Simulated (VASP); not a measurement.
# GaN (Cm) in VASP: a series of runs

Runs on GaN. Level: PBE. Tasks: single point.

Program: VASP 6.6.1. These are calculated values, not measurements. Logs are shortened: lines on timing, memory, paths and dates and some standing lists are left out, and cuts for length are marked.

## Step 1: The cell of the first run

The structure is monoclinic, space group Cm (No. 8). The conventional cell has a = 5.574 Å, b = 3.218 Å, c = 10.496 Å, α = 90.00°, β = 92.54°, γ = 90.00°. Within 2.6 Å of Ga (site symmetry m) lie 4 N at 1.97 to 1.98 Å. Ga (site symmetry m) has 4 N at 1.97 to 1.98 Å within 2.6 Å. Ga (site symmetry m) has 4 N at 1.97 to 2.03 Å within 2.6 Å. Within 2.6 Å of Ga (site symmetry m) lie 4 N at 1.97 to 1.98 Å. Within 2.6 Å of N (site symmetry m) lie 4 Ga at 1.97 to 1.98 Å. N (site symmetry m) has 4 Ga at 1.97 to 1.98 Å within 2.6 Å. Within 2.6 Å of N (site symmetry m) lie 4 Ga at 1.97 to 2.03 Å. Within 2.6 Å of N (site symmetry m) lie 4 Ga at 1.97 to 1.98 Å.

## Step 2: Single point, PBE

INCAR

```
SYSTEM = GaN
ALGO = Normal ; EDIFF = 1E-6
ENCUT = 520 ; GGA = PE
ISIF = 2 ; ISMEAR = 0
LASPH = .True. ; LCHARG = .False.
LREAL = .False. ; LWAVE = .False.
NBANDS = 46 ; NELM = 60
PREC = Accurate ; SIGMA = 0.05
```

KPOINTS

```
k-points
0
Gamma
  10 10 3
  0 0 0
```

POSCAR

```
GaN
1.0
   -3.2184289111      0.0000000000      0.0000000000
   -1.6092144555     -2.7872411973      0.0000000000
   -4.4255006742     -2.5550640056     10.4860608832
Ga N
4 4
Direct
    0.1904969496      0.1904969496      0.1558158435
   -0.2678530504     -0.2678530504      0.6558158435
   -0.1636947171     -0.1636947171      0.9058158435
    0.2946552829      0.2946552829      0.4058158435
   -0.4405302829     -0.4405302829      0.8441841565
    0.0178197171      0.0178197171      0.3441841565
    0.5803280504      0.5803280504      0.0941841565
    0.1219780504      0.1219780504      0.5941841565
```

Potentials or basis: VASP PAW PBE potentials, release 64 (Ga_d, N).

Started as:

```sh
> cat potpaw_PBE.64/Ga_d/POTCAR potpaw_PBE.64/N/POTCAR > POTCAR
> mpirun -np 1 vasp_std > vasp.out
```

OUTCAR:

```text
SYSTEM = GaN
   EDIFF = 1E-6
   ENCUT = 520
   GGA = PE
   ISIF = 2
   ISMEAR = 0
   LASPH = .True.
   LREAL = .False.
   NELM = 60
   PREC = Accurate

 ion  position               nearest neighbor table
   1  0.190  0.190  0.156-   7 1.97   7 1.97   7 1.97   6 1.98
   2  0.732  0.732  0.656-   8 1.97   8 1.97   8 1.97   5 1.98
   3  0.836  0.836  0.906-   5 1.97   5 1.97   5 1.97   7 2.03
   4  0.295  0.295  0.406-   6 1.97   6 1.97   6 1.97   8 1.98
   5  0.559  0.559  0.844-   3 1.97   3 1.97   3 1.97   2 1.98
   6  0.018  0.018  0.344-   4 1.97   4 1.97   4 1.97   1 1.98
   7  0.580  0.580  0.094-   1 1.97   1 1.97   1 1.97   3 2.03
   8  0.122  0.122  0.594-   2 1.97   2 1.97   2 1.97   4 1.98

  LATTYP: Found a base centered monoclinic cell.
 ALAT       =     5.5744823945
 B/A-ratio  =     0.5773502692
 C/A-ratio  =     1.8829259132
 COS(beta)  =    -0.0442396588

  Lattice vectors:

 A1 = (  -3.2184289111,   0.0000000000,   0.0000000000)
 A2 = (  -1.6092144555,  -2.7872411973,   0.0000000000)
 A3 = (   0.4021426924,   0.2321771917,  10.4860608832)

Analysis of symmetry for initial positions (statically):
=====================================================================
 Subroutine PRICEL returns:
 Original cell was already a primitive cell.

 Routine SETGRP: Setting up the symmetry group for a
 base centered monoclinic supercell.

 Subroutine GETGRP returns: Found  2 space group operations
 (whereof  2 operations were pure point group operations)
 out of a pool of  4 trial point group operations.

The static configuration has the point symmetry C_1h.

Analysis of symmetry for dynamics (positions and initial velocities):
=====================================================================
 Subroutine PRICEL returns:
 Original cell was already a primitive cell.

 Routine SETGRP: Setting up the symmetry group for a
 base centered monoclinic supercell.

 Subroutine GETGRP returns: Found  2 space group operations
 (whereof  2 operations were pure point group operations)
 out of a pool of  4 trial point group operations.

The dynamic configuration has the point symmetry C_1h.

 Subroutine INISYM returns: Found  2 space group operations
 (whereof  2 operations are pure point group operations),
 and found     1 'primitive' translations

----------------------------------------------------------------------------------------

                                     Primitive cell

  volume of cell :      94.0656

  direct lattice vectors                    reciprocal lattice vectors
    -3.218428911  0.000000000  0.000000000    -0.310710607  0.179388852 -0.087420816
    -1.609214456 -2.787241197  0.000000000     0.000000000 -0.358777705 -0.087420816
    -4.425500674 -2.555064006 10.486060883     0.000000000  0.000000000  0.095364695

  length of vectors
     3.218428911  3.218428911 11.664942397     0.369274750  0.369274750  0.095364695

  position of ions in fractional coordinates (direct lattice)
     0.190496950  0.190496950  0.155815844
     0.732146950  0.732146950  0.655815844
     0.836305283  0.836305283  0.905815844
     0.294655283  0.294655283  0.405815844
     0.559469717  0.559469717  0.844184156
     0.017819717  0.017819717  0.344184156
     0.580328050  0.580328050  0.094184156
     0.121978050  0.121978050  0.594184156

  ion indices of the primitive-cell ions
   primitive index   ion index
                 1           1
                 2           2
                 3           3
                 4           4
                 5           5
                 6           6
                 7           7
                 8           8

----------------------------------------------------------------------------------------

 KPOINTS: k-points

Automatic generation of k-mesh.
 Grid dimensions read from file:
 generate k-points for:   10   10    3

 Generating k-lattice:

  Cartesian coordinates                     Fractional coordinates (reciprocal lattice)
    -0.031071061  0.017938885 -0.008742082     0.100000000  0.000000000  0.000000000
     0.000000000 -0.035877770 -0.008742082     0.000000000  0.100000000  0.000000000
     0.000000000  0.000000000  0.031788232     0.000000000  0.000000000  0.333333333

  Length of vectors
     0.036927475  0.036927475  0.031788232

  Shift w.r.t. Gamma in fractional coordinates (k-lattice)
     0.000000000  0.000000000  0.000000000

 Subroutine IBZKPT returns following result:
 ===========================================

 Found     86 irreducible k-points:

 Following reciprocal coordinates:
            Coordinates               Weight
  0.000000  0.000000  0.000000      1.000000
  0.100000  0.000000 -0.000000      4.000000
  0.200000  0.000000 -0.000000      4.000000
  0.300000  0.000000  0.000000      4.000000
  0.400000  0.000000  0.000000      4.000000
  0.500000 -0.000000  0.000000      2.000000
[... 16 lines left out ...]
  0.300000  0.300000  0.000000      2.000000
  0.400000  0.300000  0.000000      4.000000
 [... further k-points ...]
   k-points           NKPTS =     86   k-points in BZ     NKDIM =     86   number of bands    NBANDS=     46
   number of dos      NEDOS =    301   number of ions     NIONS =      8
   total plane-waves  NPLWV =  51840
   dimension x,y,z NGX =    24 NGY =   24 NGZ =   90
   dimension x,y,z NGXF=    48 NGYF=   48 NGZF=  180
   ions per type =               4   4
   NGX,Y,Z   is equivalent  to a cutoff of  12.40, 12.40, 12.83 a.u.
   NGXF,Y,Z  is equivalent  to a cutoff of  24.79, 24.79, 25.65 a.u.
 SYSTEM =  GaN
   PREC   = accura    normal or accurate (medium, high low for compatibility)
   ISTART =      0    job   : 0-new  1-cont  2-samecut
   ICHARG =      2    charge: 1-file 2-atom 10-const
   ISPIN  =      1    spin polarized calculation?
   LNONCOLLINEAR =      F non collinear calculations
   LSORBIT =      F    spin-orbit coupling
   LASPH  =      T    aspherical Exc in radial PAW
   ENCUT  =  520.0 eV  38.22 Ry    6.18 a.u.   5.98  5.98 21.69*2*pi/ulx,y,z
   NELM   =     60;   NELMIN=  2; NELMDL= -5     # of ELM steps
   EDIFF  = 0.1E-05   stopping-criterion for ELM
   LREAL  =      F    real-space projection
   EDIFFG = 0.1E-04   stopping-criterion for IOM
   NSW    =      0    number of steps for IOM
   IBRION =     -1    ionic relax: 0-MD 1-quasi-New 2-CG
   NFREE  =      0    steps in history (QN), initial steepest desc. (CG)
   ISIF   =      2    stress and relaxation
   ISYM   =      2    0-nonsym 1-usesym 2-fastsym
   POTIM  = 0.5000    time-step for ionic-motion
   TEBEG  =    0.0;   TEEND  =   0.0 temperature during run
   PSTRESS=    0.0 pullay stress
   NELECT =      72.0000    total number of electrons
   NUPDOWN=      -1.0000    fix difference up-down
   EMIN   =  10.00;   EMAX   =-10.00  energy-range for DOS
   EFERMI =   0.00;   METHOD = LEGACY
   ISMEAR =     0;   SIGMA  =   0.05  broadening in eV -4-tet -1-fermi 0-gaus
   EFERMI_NEDOS =   21; number of points for ismear=-14 and -15
   IALGO  =     38    algorithm
   IMIX   =      4    mixing-type and parameters
     AMIX     =   0.40;   BMIX     =  1.00
     AMIX_MAG =   1.60;   BMIX_MAG =  1.00
  volume/ion in A,a.u.               =      11.76        79.35
  Fermi-wavevector in a.u.,A,eV,Ry     =   1.497529  2.829920 30.512351  2.242595
  Thomas-Fermi vector in A             =   2.609406
   LORBIT       =      0    0 simple, 1 ext, 2 COOP (PROOUT), +10 PAW based schemes
   GGA     = PE    functional components
   LHFCALC =     F    Hartree Fock is set to
   AEXX    =    0.0000 exact exchange contribution
   IVDW    =     0    specifies the selected vdW correction
   LEPSILON=     F    determine dielectric tensor
   LRPA    =     F    only Hartree local field effects (RPA)
 non-spin polarized calculation
 Gauss-broadening in eV      SIGMA  =   0.05
  energy-cutoff  :      520.00
  volume of cell :       94.07
 maximum number of plane-waves:      2568
   NGX = 11   NGY = 11   NGZ = 43

 number of electron      72.0000014 magnetization

 Free energy of the ion-electron system (eV)
  ---------------------------------------------------
  ext. energy  EPLUGINS =         0.00000000
  ---------------------------------------------------
  free energy    TOTEN  =       -48.45851896 eV

  energy without entropy =      -48.45851896  energy(sigma->0) =      -48.45851896

 E-fermi :   5.4381     XC(G=0): -11.5237

 val. band max:        5.1636243500   @ k =   0.0000   0.0000   0.0000
 cond. band min:       6.6597169614   @ k =   0.0000   0.0000   0.0000
 fundamental gap:      1.4960926114
 Fermi energy:         5.4381165673

 k-point     1 :       0.0000    0.0000    0.0000
  band No.  band energies     occupation
      1     -10.7196      2.00000
      2     -10.2230      2.00000
      3     -10.1636      2.00000
      4      -9.8713      2.00000
      5      -8.4899      2.00000
      6      -8.4606      2.00000
[... 38 lines left out ...]
     45      14.8496      0.00000
     46      14.9591      0.00000

 k-point     2 :       0.1000    0.0000   -0.0000
  band No.  band energies     occupation
      1     -10.6225      2.00000
      2     -10.2029      2.00000
      3     -10.0768      2.00000
      4      -9.8495      2.00000
      5      -8.4766      2.00000
      6      -8.4502      2.00000
[... 38 lines left out ...]
     45      14.6158      0.00000
     46      15.0942      0.00000

 k-point     3 :       0.2000    0.0000   -0.0000
  band No.  band energies     occupation
      1     -10.3763      2.00000
      2     -10.0997      2.00000
      3      -9.9305      2.00000
      4      -9.7982      2.00000
      5      -8.4435      2.00000
      6      -8.4219      2.00000
[... 38 lines left out ...]
     45      14.4677      0.00000
     46      14.9278      0.00000

 k-point     4 :       0.3000    0.0000    0.0000
  band No.  band energies     occupation
      1     -10.1095      2.00000
      2      -9.9653      2.00000
      3      -9.8228      2.00000
      4      -9.7443      2.00000
      5      -8.4221      2.00000
      6      -8.3995      2.00000
[... 920 lines left out ...]
     45      13.8123      0.00000
     46      14.2619      0.00000

 k-point    23 :       0.3000    0.3000    0.0000
  band No.  band energies     occupation
      1     -10.0833      2.00000
      2     -10.0048      2.00000
      3      -9.8164      2.00000
      4      -9.7461      2.00000
      5      -8.4017      2.00000
      6      -8.3802      2.00000
[... 38 lines left out ...]
     45      13.9322      0.00000
     46      14.7937      0.00000

 k-point    24 :       0.4000    0.3000    0.0000
  band No.  band energies     occupation
      1      -9.9918      2.00000
      2      -9.8963      2.00000
      3      -9.7888      2.00000
      4      -9.7189      2.00000
      5      -8.3997      2.00000
      6      -8.3751      2.00000
[... 38 lines left out ...]
     45      13.8648      0.00000
     46      14.4866      0.00000

 [... further k-points ...]

------------------------ aborting loop because EDIFF is reached ----------------------------------------

  FORCE on cell =-STRESS in cart. coord.  units (eV):
  Direction    XX          YY          ZZ          XY          YZ          ZX
  --------------------------------------------------------------------------------------
  -------------------------------------------------------------------------------------
  Total       -0.2175058     -0.2518772      0.0151108      0.0297665     -1.0989331     -1.9034082
  in kB       -3.7046789     -4.2901116      0.2573763      0.5069996    -18.7176358    -32.4198993
  external PRESSURE =      -2.5791381 kB  Pullay stress =       0.0000000 kB

 VOLUME and BASIS-vectors are now :
 -----------------------------------------------------------------------------
  energy-cutoff  :      520.00
  volume of cell :       94.07
      direct lattice vectors                 reciprocal lattice vectors
    -3.218428911  0.000000000  0.000000000    -0.310710607  0.179388852 -0.087420816
    -1.609214456 -2.787241197  0.000000000     0.000000000 -0.358777705 -0.087420816
    -4.425500674 -2.555064006 10.486060883     0.000000000  0.000000000  0.095364695

 POSITION                                       TOTAL-FORCE (eV/Angst)
 -----------------------------------------------------------------------------------
     -1.60921     -0.92908      1.63389        -0.017207     -0.009934      0.070038
     -6.43686     -3.71632      6.87692         0.047009      0.027140     -0.059288
     -8.04607     -4.64540      9.49844         0.491350      0.283681      0.230154
     -3.21843     -1.85816      4.25541        -0.007614     -0.004396     -0.046552
     -6.43686     -3.71632      8.85217         0.196536      0.113470     -0.042687
     -1.60921     -0.92908      3.60914        -0.041195     -0.023784      0.053097
     -3.21843     -1.85816      0.98762        -0.674645     -0.389507     -0.242087
     -3.21843     -1.85816      6.23065         0.005767      0.003329      0.037324
 -----------------------------------------------------------------------------------
    total drift:                                0.000708      0.000409     -0.000187

  FREE ENERGIE OF THE ION-ELECTRON SYSTEM (eV)
  ---------------------------------------------------
  free  energy   TOTEN  =       -48.4585189639 eV

  energy  without entropy=      -48.4585189639  energy(sigma->0) =      -48.45851896
```

It took 5.7 min on 1 thread of Intel Xeon Platinum 8259CL at 2.50GHz (Skylake/Cascade Lake), shared host; peak memory 0.4 GiB.

What came out:

```
Free energy            : -48.4585 eV
Pressure               : -0.3 GPa
Largest force          : 0.816 eV/Å
Band gap on the k mesh : 1.50 eV
```

Forces in eV/Å, atoms in the order of the input:
```
Ga  -0.017 -0.010  0.070
Ga   0.047  0.027 -0.059
Ga   0.491  0.284  0.230
Ga  -0.008 -0.004 -0.047
N    0.197  0.113 -0.043
N   -0.041 -0.024  0.053
N   -0.675 -0.390 -0.242
N    0.006  0.003  0.037
```

## Step 3: Single point, PBE

INCAR

```
SYSTEM = GaN
PREC     = Accurate       ! precision mode
ENCUT    = 520            ! plane-wave cutoff, eV
EDIFF    = 1E-6           ! SCF threshold, eV
ISMEAR   = 0              ! smearing method
SIGMA    = 0.05           ! smearing width, eV
LREAL    = .FALSE.        ! projectors in reciprocal space
LASPH    = .TRUE.         ! aspherical terms in the spheres
NELM     = 80             ! most SCF steps
ALGO     = Normal         ! electronic algorithm
ISIF     = 2              ! what is computed and relaxed
LWAVE    = .FALSE.        ! write WAVECAR
LCHARG   = .FALSE.        ! write CHGCAR
GGA      = PE             ! functional
NBANDS   = 46             ! bands
```

KPOINTS

```
regular mesh
0
G
  10 10 3
  0 0 0
```

POSCAR

```
GaN
1.0
   -3.2184289111      0.0000000000      0.0000000000
   -1.6092144555     -2.7872411973      0.0000000000
   -2.4138216833     -1.3936205987     10.4860608832
Ga N
4 4
Direct
    0.2554254116      0.2554254116      0.1558158435
    0.0054254116      0.0054254116      0.6558158435
    0.2137587449      0.2137587449      0.9058158435
    0.4637587449      0.4637587449      0.4058158435
   -0.0887587449     -0.0887587449      0.8441841565
    0.1612412551      0.1612412551      0.3441841565
    0.6195745884      0.6195745884      0.0941841565
    0.3695745884      0.3695745884      0.5941841565
```

Potentials or basis: VASP PAW PBE potentials, release 64 (Ga_d, N).

Started as:

```sh
> cat potpaw_PBE.64/Ga_d/POTCAR potpaw_PBE.64/N/POTCAR > POTCAR
> mpirun -np 1 vasp_std > vasp.out
```

OUTCAR:

```text
SYSTEM = GaN
   PREC = Accurate
   ENCUT = 520
   EDIFF = 1E-6
   ISMEAR = 0
   LREAL = .FALSE.
   LASPH = .TRUE.
   NELM = 80
   ISIF = 2
   GGA = PE

 ion  position               nearest neighbor table
   1  0.255  0.255  0.156-   7 1.97   7 1.97   7 1.97   6 1.98   3 2.78
   2  0.005  0.005  0.656-   8 1.97   8 1.97   8 1.97   5 1.98
   3  0.214  0.214  0.906-   5 1.97   5 1.97   5 1.97   1 2.78
   4  0.464  0.464  0.406-   6 1.97   6 1.97   6 1.97   8 1.98
   5  0.911  0.911  0.844-   3 1.97   3 1.97   3 1.97   2 1.98
   6  0.161  0.161  0.344-   4 1.97   4 1.97   4 1.97   1 1.98
   7  0.620  0.620  0.094-   1 1.97   1 1.97   1 1.97
   8  0.370  0.370  0.594-   2 1.97   2 1.97   2 1.97   4 1.98

  LATTYP: Found a face centered orthorhombic cell.
 ALAT       =     3.2184289111
 B/A-ratio  =     1.7320508075
 C/A-ratio  =     6.5162606804

  Lattice vectors:

 A1 = (  -2.4138216833,  -1.3936205987,  10.4860608832)
 A2 = (  -0.8046072278,   1.3936205986,  10.4860608832)
 A3 = (  -3.2184289111,   0.0000000000,   0.0000000000)

Analysis of symmetry for initial positions (statically):
[... 213 lines left out ...]

 k-point     1 :       0.0000    0.0000    0.0000
  band No.  band energies     occupation
      1     -10.7850      2.00000
      2     -10.2962      2.00000
      3     -10.0349      2.00000
      4      -9.6211      2.00000
      5      -8.9507      2.00000
      6      -8.9257      2.00000
[... 1165 lines left out ...]
     45      13.8788      0.00000
     46      14.6226      0.00000

 [... further k-points ...]

------------------------ aborting loop because EDIFF is reached ----------------------------------------

  FORCE on cell =-STRESS in cart. coord.  units (eV):
  Direction    XX          YY          ZZ          XY          YZ          ZX
  --------------------------------------------------------------------------------------
  -------------------------------------------------------------------------------------
  Total       -0.7154366     -2.6996107      2.0490934      1.7183452      0.5596941      0.9694188
  in kB      -12.1857120    -45.9812609     34.9012910     29.2678039      9.5330192     16.5116762
  external PRESSURE =      -7.7552273 kB  Pullay stress =       0.0000000 kB

 VOLUME and BASIS-vectors are now :
 -----------------------------------------------------------------------------
  energy-cutoff  :      520.00
  volume of cell :       94.07
      direct lattice vectors                 reciprocal lattice vectors
    -3.218428911  0.000000000  0.000000000    -0.310710607  0.179388852 -0.047682348
    -1.609214456 -2.787241197  0.000000000     0.000000000 -0.358777705 -0.047682348
    -2.413821683 -1.393620599 10.486060883     0.000000000  0.000000000  0.095364695

 POSITION                                       TOTAL-FORCE (eV/Angst)
 -----------------------------------------------------------------------------------
     -1.60921     -0.92908      1.63389        -0.440498     -0.254322      0.455395
     -1.60921     -0.92908      6.87692        -0.068456     -0.039523     -0.304417
     -3.21843     -1.85816      9.49844         0.277792      0.160383      0.062511
     -3.21843     -1.85816      4.25541        -0.006440     -0.003718     -0.258678
     -6.43686     -3.71632      8.85217        -0.430847     -0.248749     -0.184526
     -1.60921     -0.92908      3.60914         0.055692      0.032154      0.293692
     -3.21843     -1.85816      0.98762         0.637089      0.367823     -0.255048
     -3.21843     -1.85816      6.23065        -0.024332     -0.014048      0.191072
 -----------------------------------------------------------------------------------
    total drift:                               -0.002168     -0.001251     -0.000347

  FREE ENERGIE OF THE ION-ELECTRON SYSTEM (eV)
  ---------------------------------------------------
  free  energy   TOTEN  =       -47.3358381385 eV

  energy  without entropy=      -47.3358381385  energy(sigma->0) =      -47.33583814
```

Wall time 4.2 min (1 thread of Intel Xeon Platinum 8488C (Sapphire Rapids), shared host); peak memory 0.38 GiB.

Results:

```
Free energy            : -47.3358 eV
Pressure               : -0.8 GPa
Largest force          : 0.779 eV/Å
Band gap on the k mesh : 0.91 eV
```

Forces on the atoms (eV/Å):
```
Ga  -0.440 -0.254  0.455
Ga  -0.068 -0.040 -0.304
Ga   0.278  0.160  0.063
Ga  -0.006 -0.004 -0.259
N   -0.431 -0.249 -0.185
N    0.056  0.032  0.294
N    0.637  0.368 -0.255
N   -0.024 -0.014  0.191
```
